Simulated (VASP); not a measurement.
Write the native input for VASP 6.6.1 that does the following.

| Item | Value |
| --- | --- |
| Task | single point |
| Functional | PBE |
| Potentials or basis | VASP PAW PBE potentials, release 64 (Bi_d, O, Ca_sv) |
| Cutoff | 520 eV |
| k mesh | 9 × 9 × 5 |
| Occupations | gaussian, width 0.2876 eV |
| Spin | no spin polarisation |
| Dipole correction | no |
| k mesh for the DOS | 14 × 14 × 8 |
| Occupations for the DOS | tetrahedron |
| Further INCAR settings | ALGO = Normal; EDIFF = 1e-06; NBANDS = 40 |

CaBiO:

```
Bi O Ca
1.0
     3.92834    0.00000    0.00000
     0.00000    3.92834    0.00000
     0.00000    0.00000    7.44264
Bi O Ca
2 2 2
Direct
  0.00000 0.50000 0.17100
  0.50000 0.00000 0.82900
  0.00000 0.00000 0.00000
  0.50000 0.50000 0.00000
  0.00000 0.50000 0.65000
  0.50000 0.00000 0.35000
```

These files were run (other wordings do the same):

POSCAR

```
CaBiO
1.0
    3.9283380000      0.0000000000      0.0000000000
    0.0000000000      3.9283380000      0.0000000000
    0.0000000000      0.0000000000      7.4426360000
Bi O Ca
2 2 2
Direct
    0.0000000000      0.5000000000      0.1710000000
    0.5000000000      0.0000000000      0.8290000000
    0.0000000000      0.0000000000      0.0000000000
    0.5000000000      0.5000000000      0.0000000000
    0.0000000000      0.5000000000      0.6500000000
    0.5000000000      0.0000000000      0.3500000000
```

INCAR.step1

```
PREC     = Accurate       # precision mode
ENCUT    = 520            # plane-wave cutoff, eV
EDIFF    = 1E-6           # SCF threshold, eV
ISMEAR   = 0              # smearing method
SIGMA    = 0.2876         # smearing width, eV
LREAL    = False          # projectors in reciprocal space
LASPH    = True           # aspherical terms in the spheres
NELM     = 80             # most SCF steps
ALGO     = Normal         # electronic algorithm
ISIF     = 2              # what is computed and relaxed
LWAVE    = False          # write WAVECAR
LCHARG   = True           # write CHGCAR
GGA      = PE             # functional
NBANDS   = 40             # bands
```

KPOINTS.step1

```
Automatic mesh
0
Gamma
  9 9 5
```

INCAR.step2

```
PREC     = Accurate       # precision mode
ENCUT    = 520            # plane-wave cutoff, eV
EDIFF    = 1E-6           # SCF threshold, eV
ISMEAR   = -5             # smearing method
SIGMA    = 0.2876         # smearing width, eV
LREAL    = False          # projectors in reciprocal space
LASPH    = True           # aspherical terms in the spheres
NELM     = 80             # most SCF steps
ALGO     = Normal         # electronic algorithm
ISIF     = 2              # what is computed and relaxed
LWAVE    = False          # write WAVECAR
LCHARG   = False          # write CHGCAR
GGA      = PE             # functional
LORBIT   = 10             # projections on sites
NBANDS   = 40             # bands
NEDOS    = 2001           # points of the DOS
ICHARG   = 11             # starting density
```

KPOINTS.step2

```
Automatic mesh
0
Gamma
  14 14 8
```

Potentials or basis: VASP PAW PBE potentials, release 64 (Bi_d, O, Ca_sv).

Run with:

```sh
$ cat potpaw_PBE.64/Bi_d/POTCAR potpaw_PBE.64/O/POTCAR potpaw_PBE.64/Ca_sv/POTCAR > POTCAR
$ cp INCAR.step1 INCAR
$ cp KPOINTS.step1 KPOINTS
$ mpirun -np 1 vasp_std > vasp.out
$ cp INCAR.step2 INCAR
$ cp KPOINTS.step2 KPOINTS
$ mpirun -np 1 vasp_std > vasp.out
```

Results of the run:

The valence electrons inside the program's atomic spheres are Bi 12.81; O 4.95; Ca 8.24.

Caveat: so wide a smearing shifts energies and pressures.

It took 15 min on 1 thread of Intel(R) Xeon(R) Processor (Emerald Rapids), on a shared host, peak memory 0.73 GiB.
